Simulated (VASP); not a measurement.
# PbS in VASP: single point with PBEsol

Aim: the single point of PbS with PBEsol.

Everything below comes from runs of VASP 6.6.1. Logs are shortened: lines on timing, memory, paths and dates and some standing lists are left out, and cuts for length are marked.

### 1 The cell of the first run

The cell holds a slab with vacuum, 16 atoms: a = 4.172 Å, b = 5.900 Å, c = 27.602 Å, α = 90.00°, β = 90.00°, γ = 90.00°.

### 2 Single point, PBEsol

File INCAR:

```
SYSTEM = PbS
PREC = Accurate ; ENCUT = 520
EDIFF = 1E-6 ; ISMEAR = -1
SIGMA = 0.05 ; LREAL = Auto
LASPH = .TRUE. ; NELM = 60
ALGO = Normal ; ISIF = 2
LWAVE = .FALSE. ; LCHARG = .TRUE.
GGA = PS ; LELF = .TRUE.
LVHAR = .TRUE. ; NBANDS = 94
```

File KPOINTS:

```
Automatic mesh
0
G
  6 4 1
  0 0 0
```

File POSCAR:

```
PbS
1.0
    2.9500000000     -2.9500000000      0.0000000000
    0.0000000000      0.0000000000      5.9000000000
  -19.5173880000    -19.5173880000      0.0000000000
S Pb
8 8
Direct
    0.5004120000      0.9970200000      0.7599890000
    0.5005750000      0.9816010000      0.4552220000
    0.5004710000      0.9791940000      0.6076750000
    0.5005700000      0.0044170000      0.2998820000
    0.0004500000      0.4817680000      0.5446880000
    0.0005330000      0.4962500000      0.2400090000
    0.0003350000      0.5055510000      0.7000830000
    0.0005100000      0.4791450000      0.3922010000
    0.0004720000      0.9891310000      0.5396200000
    0.0005740000      0.0336780000      0.2351570000
    0.0003520000      0.0105680000      0.6946010000
    0.0005800000      0.9972820000      0.3870930000
    0.5003500000      0.5343940000      0.7647790000
    0.5005580000      0.4891150000      0.4602570000
    0.5004460000      0.4975730000      0.6128170000
    0.5005510000      0.5099990000      0.3053930000
```

Potentials or basis: VASP PAW PBE potentials, release 64 (S, Pb_d).

The run is started by

```bash
$ cat potpaw_PBE.64/S/POTCAR potpaw_PBE.64/Pb_d/POTCAR > POTCAR
$ mpirun -np 1 vasp_std > vasp.out
```

OUTCAR:

```text
SYSTEM = PbS
   PREC = Accurate
   ENCUT = 520
   EDIFF = 1E-6
   ISMEAR = -1
   LREAL = Auto
   LASPH = .TRUE.
   NELM = 60
   ISIF = 2
   GGA = PS

 ion  position               nearest neighbor table
   1  0.500  0.997  0.760-  13 2.73  11 2.76  11 2.76  13 3.17
   2  0.501  0.982  0.455-  12 2.81  12 2.81  14 2.91  14 3.00   9 3.13   9 3.13
   3  0.500  0.979  0.608-   9 2.81   9 2.81  15 2.85  15 3.06  11 3.18  11 3.19
   4  0.501  0.004  0.300-  10 2.75  10 2.75  16 2.92  16 2.99  12 3.19  12 3.19
   5  0.000  0.482  0.545-  15 2.81  15 2.81   9 2.91   9 3.00  14 3.13  14 3.13
   6  0.001  0.496  0.240-  10 2.73  16 2.76  16 2.76  10 3.17
   7  0.000  0.506  0.700-  13 2.75  13 2.75  11 2.92  11 2.98  15 3.19  15 3.19
   8  0.001  0.479  0.392-  14 2.81  14 2.81  12 2.85  12 3.06  16 3.18  16 3.18
   9  0.000  0.989  0.540-   3 2.81   3 2.81   5 2.91   5 3.00   2 3.13   2 3.13  15 4.10  15 4.10

  10  0.001  0.034  0.235-   6 2.73   4 2.75   4 2.75   6 3.17  16 4.00  16 4.00
  11  0.000  0.011  0.695-   1 2.76   1 2.76   7 2.92   7 2.98   3 3.18   3 3.19  13 4.00  13 4.00

  12  0.001  0.997  0.387-   2 2.81   2 2.81   8 2.85   8 3.06   4 3.19   4 3.19  14 4.10  14 4.10

  13  0.500  0.534  0.765-   1 2.73   7 2.75   7 2.75   1 3.17  11 4.00  11 4.00
  14  0.501  0.489  0.460-   8 2.81   8 2.81   2 2.91   2 3.00   5 3.13   5 3.13  12 4.10  12 4.10

  15  0.500  0.498  0.613-   5 2.81   5 2.81   3 2.85   3 3.06   7 3.19   7 3.19   9 4.10   9 4.10

  16  0.501  0.510  0.305-   6 2.76   6 2.76   4 2.92   4 2.99   8 3.18   8 3.18  10 4.00  10 4.00

  LATTYP: Found a simple orthorhombic cell.
 ALAT       =     4.1719300090
 B/A-ratio  =     1.4142135624
 C/A-ratio  =     6.6160637288

  Lattice vectors:

 A1 = (   2.9500000000,  -2.9500000000,   0.0000000000)
 A2 = (   0.0000000000,   0.0000000000,   5.9000000000)
 A3 = ( -19.5173880000, -19.5173880000,   0.0000000000)

Analysis of symmetry for initial positions (statically):
=====================================================================
 Subroutine PRICEL returns:
 Original cell was already a primitive cell.

 Routine SETGRP: Setting up the symmetry group for a
 simple orthorhombic supercell.

 Subroutine GETGRP returns: Found  1 space group operations
 (whereof  1 operations were pure point group operations)
 out of a pool of  8 trial point group operations.

The static configuration has the point symmetry C_1 .

Analysis of symmetry for dynamics (positions and initial velocities):
=====================================================================
 Subroutine PRICEL returns:
 Original cell was already a primitive cell.

 Routine SETGRP: Setting up the symmetry group for a
 simple orthorhombic supercell.

 Subroutine GETGRP returns: Found  1 space group operations
 (whereof  1 operations were pure point group operations)
 out of a pool of  8 trial point group operations.

The dynamic configuration has the point symmetry C_1 .

 Subroutine INISYM returns: Found  1 space group operations
 (whereof  1 operations are pure point group operations),
 and found     1 'primitive' translations

----------------------------------------------------------------------------------------

                                     Primitive cell

  volume of cell :     679.4003

  direct lattice vectors                    reciprocal lattice vectors
     2.950000000 -2.950000000  0.000000000     0.169491525 -0.169491525  0.000000000
     0.000000000  0.000000000  5.900000000     0.000000000  0.000000000  0.169491525
   -19.517388000-19.517388000  0.000000000    -0.025618182 -0.025618182  0.000000000

  length of vectors
     4.171930009  5.900000000 27.601754812     0.239697214  0.169491525  0.036229581

  position of ions in fractional coordinates (direct lattice)
     0.500412000  0.997020000  0.759989000
     0.500575000  0.981601000  0.455222000
     0.500471000  0.979194000  0.607675000
     0.500570000  0.004417000  0.299882000
     0.000450000  0.481768000  0.544688000
     0.000533000  0.496250000  0.240009000
[... 8 lines left out ...]
     0.500446000  0.497573000  0.612817000
     0.500551000  0.509999000  0.305393000

  ion indices of the primitive-cell ions
   primitive index   ion index
                 1           1
                 2           2
                 3           3
                 4           4
                 5           5
                 6           6
[... 8 lines left out ...]
                15          15
                16          16

----------------------------------------------------------------------------------------

 KPOINTS: Automatic mesh

Automatic generation of k-mesh.
 Grid dimensions read from file:
 generate k-points for:    6    4    1

 Generating k-lattice:

  Cartesian coordinates                     Fractional coordinates (reciprocal lattice)
     0.028248588 -0.028248588  0.000000000     0.166666667  0.000000000  0.000000000
     0.000000000  0.000000000  0.042372881     0.000000000  0.250000000  0.000000000
    -0.025618182 -0.025618182  0.000000000     0.000000000  0.000000000  1.000000000

  Length of vectors
     0.039949536  0.042372881  0.036229581

  Shift w.r.t. Gamma in fractional coordinates (k-lattice)
     0.000000000  0.000000000  0.000000000

 Subroutine IBZKPT returns following result:
 ===========================================

 Found     14 irreducible k-points:

 Following reciprocal coordinates:
            Coordinates               Weight
  0.000000  0.000000  0.000000      1.000000
  0.166667  0.000000  0.000000      2.000000
  0.333333  0.000000  0.000000      2.000000
  0.500000  0.000000  0.000000      1.000000
  0.000000  0.250000  0.000000      2.000000
  0.166667  0.250000  0.000000      2.000000
  0.166667 -0.250000  0.000000      2.000000
  0.333333  0.250000  0.000000      2.000000
  0.333333 -0.250000  0.000000      2.000000
  0.500000  0.250000  0.000000      2.000000
  0.000000  0.500000  0.000000      1.000000
  0.166667  0.500000  0.000000      2.000000
  0.333333  0.500000  0.000000      2.000000
  0.500000  0.500000  0.000000      1.000000
   k-points           NKPTS =     14   k-points in BZ     NKDIM =     14   number of bands    NBANDS=     94
   number of dos      NEDOS =    301   number of ions     NIONS =     16
   total plane-waves  NPLWV = 322560
   dimension x,y,z NGX =    32 NGY =   48 NGZ =  210
   dimension x,y,z NGXF=    64 NGYF=   96 NGZF=  420
   ions per type =               8   8
   NGX,Y,Z   is equivalent  to a cutoff of  12.75, 13.53, 12.65 a.u.
   NGXF,Y,Z  is equivalent  to a cutoff of  25.50, 27.05, 25.30 a.u.
 SYSTEM =  PbS
   PREC   = accura    normal or accurate (medium, high low for compatibility)
   ISTART =      0    job   : 0-new  1-cont  2-samecut
   ICHARG =      2    charge: 1-file 2-atom 10-const
   ISPIN  =      1    spin polarized calculation?
   LNONCOLLINEAR =      F non collinear calculations
   LSORBIT =      F    spin-orbit coupling
   LASPH  =      T    aspherical Exc in radial PAW
   ENCUT  =  520.0 eV  38.22 Ry    6.18 a.u.   7.76 10.97 51.32*2*pi/ulx,y,z
   NELM   =     60;   NELMIN=  2; NELMDL= -5     # of ELM steps
   EDIFF  = 0.1E-05   stopping-criterion for ELM
   LREAL  =      T    real-space projection
   EDIFFG = 0.1E-04   stopping-criterion for IOM
   NSW    =      0    number of steps for IOM
[... 5 lines left out ...]
   TEBEG  =    0.0;   TEEND  =   0.0 temperature during run
   PSTRESS=    0.0 pullay stress
   NELECT =     160.0000    total number of electrons
   NUPDOWN=      -1.0000    fix difference up-down
   EMIN   =  10.00;   EMAX   =-10.00  energy-range for DOS
   EFERMI =   0.00;   METHOD = LEGACY
   ISMEAR =    -1;   SIGMA  =   0.05  broadening in eV -4-tet -1-fermi 0-gaus
   EFERMI_NEDOS =   21; number of points for ismear=-14 and -15
   IALGO  =     38    algorithm
   IMIX   =      4    mixing-type and parameters
     AMIX     =   0.40;   BMIX     =  1.00
     AMIX_MAG =   1.60;   BMIX_MAG =  1.00
  volume/ion in A,a.u.               =      42.46       286.55
  Fermi-wavevector in a.u.,A,eV,Ry     =   1.010973  1.910462 13.906060  1.022067
  Thomas-Fermi vector in A             =   2.143995
   LORBIT       =      0    0 simple, 1 ext, 2 COOP (PROOUT), +10 PAW based schemes
   GGA     = PS    functional components
   LHFCALC =     F    Hartree Fock is set to
   AEXX    =    0.0000 exact exchange contribution
   IVDW    =     0    specifies the selected vdW correction
   LEPSILON=     F    determine dielectric tensor
   LRPA    =     F    only Hartree local field effects (RPA)
 non-spin polarized calculation
  energy-cutoff  :      520.00
  volume of cell :      679.40
 maximum number of plane-waves:     18368
 NGX is ok and might be reduce to    32

 number of electron     159.9999985 magnetization

 Free energy of the ion-electron system (eV)
  ---------------------------------------------------
  ext. energy  EPLUGINS =         0.00000000
  ---------------------------------------------------
  free energy    TOTEN  =       -74.36492123 eV

  energy without entropy =      -74.36490332  energy(sigma->0) =      -74.36491228

 E-fermi :   2.0071     XC(G=0):  -6.4939

 val. band max:        1.5449078012   @ k =   0.0000   0.5000   0.0000
 cond. band min:       2.5058818107   @ k =   0.5000   0.5000   0.0000
 fundamental gap:      0.9609740095
 Fermi energy:         2.0071365424

 k-point     1 :       0.0000    0.0000    0.0000
  band No.  band energies     occupation
      1     -15.1754      2.00000
      2     -15.1746      2.00000
      3     -15.1596      2.00000
      4     -15.1586      2.00000
      5     -15.1280      2.00000
      6     -15.1270      2.00000
[... 84 lines left out ...]
     91       5.5729      0.00000
     92       5.5862      0.00000

 k-point     2 :       0.1667    0.0000    0.0000
  band No.  band energies     occupation
      1     -15.1948      2.00000
      2     -15.1939      2.00000
      3     -15.1444      2.00000
      4     -15.1434      2.00000
      5     -15.1239      2.00000
      6     -15.1230      2.00000
[... 1129 lines left out ...]
     91       4.3351      0.00000
     92       4.3367      0.00000

 k-point    14 :       0.5000    0.5000    0.0000
  band No.  band energies     occupation
      1     -15.2382      2.00000
      2     -15.2374      2.00000
      3     -15.1101      2.00000
      4     -15.1090      2.00000
      5     -15.0848      2.00000
      6     -15.0839      2.00000
[... 84 lines left out ...]
     91       4.2761      0.00000
     92       4.2768      0.00000
 [bands above 92 left out]

------------------------ aborting loop because EDIFF is reached ----------------------------------------

  FORCE on cell =-STRESS in cart. coord.  units (eV):
  Direction    XX          YY          ZZ          XY          YZ          ZX
  --------------------------------------------------------------------------------------
  -------------------------------------------------------------------------------------
  Total       -0.7849503     -0.7762871      0.6447855      0.6921310     -0.0042991      0.0055845
  in kB       -1.8510878     -1.8306581      1.5205479      1.6321992     -0.0101382      0.0131696
  external PRESSURE =      -0.7203993 kB  Pullay stress =       0.0000000 kB

 VOLUME and BASIS-vectors are now :
 -----------------------------------------------------------------------------
  energy-cutoff  :      520.00
  volume of cell :      679.40
      direct lattice vectors                 reciprocal lattice vectors
     2.950000000 -2.950000000  0.000000000     0.169491525 -0.169491525  0.000000000
     0.000000000  0.000000000  5.900000000     0.000000000  0.000000000  0.169491525
   -19.517388000-19.517388000  0.000000000    -0.025618182 -0.025618182  0.000000000

 POSITION                                       TOTAL-FORCE (eV/Angst)
 -----------------------------------------------------------------------------------
    -13.35678    -16.30922      5.88242         0.001380      0.002196      0.003740
     -7.40805    -10.36144      5.79145         0.002411      0.003342     -0.000966
    -10.38384    -13.33662      5.77724        -0.003643     -0.004810     -0.002422
     -4.37623     -7.32959      0.02606        -0.001282      0.000328      0.011202
    -10.62956    -10.63221      2.84243        -0.002071     -0.001873     -0.001832
     -4.68278     -4.68592      2.92788         0.000865      0.000995      0.000365
[... 8 lines left out ...]
    -10.48427    -13.43690      2.93568        -0.002371     -0.005316      0.002018
     -4.48385     -7.43710      3.00899         0.009410      0.010106     -0.011356
 -----------------------------------------------------------------------------------
    total drift:                                0.004650     -0.011813     -0.022192

  FREE ENERGIE OF THE ION-ELECTRON SYSTEM (eV)
  ---------------------------------------------------
  free  energy   TOTEN  =       -74.3649212282 eV

  energy  without entropy=      -74.3649033234  energy(sigma->0) =      -74.36491228
```

It took 30 min on 1 thread of Oxide Virtual Turin-like, shared host; peak memory 0.93 GiB.

Results:

```
Free energy            : -74.3649 eV
Largest force          : 0.018 eV/Å
Band gap on the k mesh : 0.96 eV
```

Forces on the atoms (eV/Å):
```
S    0.001  0.002  0.004
S    0.002  0.003 -0.001
S   -0.004 -0.005 -0.002
S   -0.001  0.000  0.011
S   -0.002 -0.002 -0.002
S    0.001  0.001  0.000
S    0.003  0.003  0.002
S    0.002  0.003 -0.003
Pb  -0.002 -0.001 -0.001
Pb   0.000 -0.002  0.005
Pb  -0.010 -0.005 -0.005
Pb   0.004  0.002  0.002
Pb  -0.006 -0.005  0.002
Pb   0.004  0.001 -0.003
Pb  -0.002 -0.005  0.002
Pb   0.009  0.010 -0.011
```

Levels at points of the mesh, in eV from the valence-band top:
| k point | band 78 | band 79 | band 80 | band 81 | band 82 | band 83 |
| --- | --- | --- | --- | --- | --- | --- |
| (0.00, 0.00, 0.00) | -0.95 | -0.51 | -0.40 | 1.34 | 1.66 | 2.10 |
| (0.50, 0.00, 0.00) | -1.20 | -0.50 | -0.50 | 1.47 | 1.47 | 2.43 |
| (0.00, 0.50, 0.00) | -0.50 | 0.00 | 0.00 | 0.96 | 0.96 | 1.47 |
| (0.50, 0.50, 0.00) | -0.54 | -0.24 | -0.24 | 0.96 | 0.96 | 1.59 |

Caveat: there is no dipole correction, which matters where the two faces differ; the PAW data sets were made with another functional, which shifts forces and pressure a little; spin-orbit coupling is left out, which moves the levels of the heavy elements.
